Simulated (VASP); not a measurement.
Wanted: the native input for a VASP 6.6.1 run.

```
Task                   : relaxation of the atoms
Functional             : LDA
Potentials or basis    : VASP PAW LDA potentials, release 64 (Ga_d, N)
Cutoff                 : 520 eV
k mesh                 : 8 × 6 × 1
Occupations            : fermi-dirac, width 0.02 eV
Spin                   : no spin polarisation
Dipole correction      : yes
Further INCAR settings : ALGO = Normal; EDIFF = 1e-07; IBRION = 2; EDIFFG = -0.01; NSW = 60
```

The structure of GaN lies in POSCAR:

```
GaN
1.0
    3.1502581348      0.0000000000      0.0000000000
    0.0000000000      4.4551377792      0.0000000000
    0.0000000000      0.0000000000     19.1503000000
Ga N
3 3
Direct
    0.2500000000      0.1250000000      0.4177491179
    0.7500000000      0.6250000000      0.5000000000
    0.2500000000      0.1250000000      0.5822508821
    0.7500000000      0.8750000000      0.4177491179
    0.2500000000      0.3750000000      0.5000000000
    0.7500000000      0.8750000000      0.5822508821
```

The input as run:

INCAR

```
SYSTEM = GaN
ALGO = Normal
DIPOL = 0.5 0.5 0.500
EDIFF = 1E-7
EDIFFG = -0.01
ENCUT = 520
GGA = CA
IBRION = 2
IDIPOL = 3
ISIF = 2
ISMEAR = -1
KPAR = 2
LASPH = .TRUE.
LCHARG = .FALSE.
LDIPOL = .TRUE.
LREAL = .FALSE.
LWAVE = .FALSE.
NELM = 100
NSW = 60
PREC = Accurate
SIGMA = 0.02
```

KPOINTS

```
k-points
0
G
  8 6 1
  0 0 0
```

Potentials or basis: VASP PAW LDA potentials, release 64 (Ga_d, N).

Run with:

```console
$ cat potpaw_LDA.64/Ga_d/POTCAR potpaw_LDA.64/N/POTCAR > POTCAR
$ mpirun -np 2 vasp_std > vasp.out
```

It gave:

```json
{
  "Energy gained by relaxing": "136.4 meV/atom",
  "Ionic steps": "11",
  "Largest force after relaxing": "0.004 eV/Å",
  "Band gap on the k mesh": "1.29 eV (least direct gap 1.74 eV)"
}
```

It took 11 min on 2 MPI ranks on Intel(R) Xeon(R) Platinum 8259CL CPU @ 2.50GHz (Skylake/Cascade Lake) (shared host), peak memory 0.36 GiB a rank.
